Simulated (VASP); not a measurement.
Here is a VASP 6.6.1 calculation.

File INCAR:

```
SYSTEM = BAs
  ALGO = Normal
  EDIFF = 1E-8
  ENCUT = 500
  GGA = PS
  GGA_COMPAT = .FALSE.
  IBRION = 8
  ISIF = 2
  ISMEAR = 0
  LASPH = .TRUE.
  LCHARG = .FALSE.
  LREAL = .FALSE.
  LWAVE = .FALSE.
  NBANDS = 11
  NELM = 120
  NSW = 1
  PREC = Accurate
  SIGMA = 0.01
```

File KPOINTS:

```
k-points
0
G
  8 8 8
  0 0 0
```

POSCAR

```
BAs
1.0
    0.0000000000      2.3805116460      2.3805116460
    2.3805116460      0.0000000000      2.3805116460
    2.3805116460      2.3805116460      0.0000000000
B As
1 1
Direct
    0.0000000000      0.0000000000      0.0000000000
    0.2500000000      0.2500000000      0.2500000000
```

Potentials or basis: VASP PAW PBE potentials, release 64 (B, As).

Run with:

```bash
$ cat potpaw_PBE.64/B/POTCAR potpaw_PBE.64/As/POTCAR > POTCAR
$ mpirun -np 1 vasp_std > vasp.out
```

(1) What does it give for the highest phonon frequency at Γ, LO-TO splitting left out?

Results:

(1) 699 cm⁻¹.

Caveat: the cell stands under pressure or tension, which shifts response properties.

The PBEsol phonon run behind this took 77 s of wall time on one MPI rank of AMD EPYC 7R13 (Zen 3). The host was shared with other jobs.
